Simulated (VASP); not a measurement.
Here is a VASP 6.6.1 calculation.

Contents of INCAR:

```
SYSTEM = Au
PREC = Accurate ; ENCUT = 500
EDIFF = 1E-6 ; ISMEAR = -1
SIGMA = 0.05 ; LREAL = .False.
LASPH = .True. ; NELM = 120
ALGO = Normal ; ISIF = 2
LWAVE = .False. ; LCHARG = .False.
GGA = PS ; NBANDS = 12
GGA_COMPAT = .False.
```

The input KPOINTS:

```
Automatic mesh
0
Gamma
  9 9 9
  0 0 0
```

The input POSCAR:

```
Au
1.0
    0.0000000000      1.9818613632      1.9818613632
    1.9818613632      0.0000000000      1.9818613632
    1.9818613632      1.9818613632      0.0000000000
Au
1
Direct
    0.0000000000      0.0000000000      0.0000000000
```

Potentials or basis: VASP PAW PBE potentials, release 64 (Au).

Run with:

```console
$ cat potpaw_PBE.64/Au/POTCAR > POTCAR
$ mpirun -np 1 vasp_std > vasp.out
```

(1) Predict the pressure.

(2) What does it give for the band gap on the k mesh?

Results:

(1) 19.7 GPa.

(2) zero (an odd number of electrons rules out a gap without spin polarisation).

Caveat: the cell stands under pressure; the PAW data sets were made with another functional, which shifts forces and pressure a little; spin-orbit coupling is left out, which moves the levels of the heavy elements.

Cost: the PBEsol single point behind this took 8.6 s on one MPI rank of Intel Xeon 8259CL. The host was shared with other jobs.
